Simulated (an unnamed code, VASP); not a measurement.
Two plane-wave programs on NaF

```
Na F
1.0
     0.00000    2.60978    2.60978
     2.60978    0.00000    2.60978
     2.60978    2.60978    0.00000
Na F
1 1
Direct
  0.00000 0.00000 0.00000
  0.50000 0.50000 0.50000
```

Alike in both runs: task relaxation of cell and atoms; functional PBE; k mesh 8 × 8 × 8; occupations gaussian, width 0.02 eV; no spin polarisation.

|  | VASP | unnamed code |
| --- | --- | --- |
| version | VASP 6.6.1 | unnamed code |
| potentials or method | VASP PAW PBE potentials, release 64 (Na_pv, F), cutoff 600 eV | scalar-relativistic, plane waves, PAW |
| valence electrons in the cell | 14 | 16 |

|  | VASP | unnamed code | unnamed code less VASP |
| --- | --- | --- | --- |
| gap on the k mesh at the Fermi level, each at its own relaxed structure (eV) | 6.10 | 6.08 | -0.013 |
| relaxed volume (Å³/atom) | 12.94 | 12.99 | +0.052 |
| relaxed cell length with the largest relative difference (Å) | 3.320 | 3.325 | +0.0045 |

VASP's potentials hold 14 valence electrons a cell and the unnamed code's 16, so a difference there can come from the potentials and not from the codes.

Noted on VASP's run: the volume moved by over 15 %.
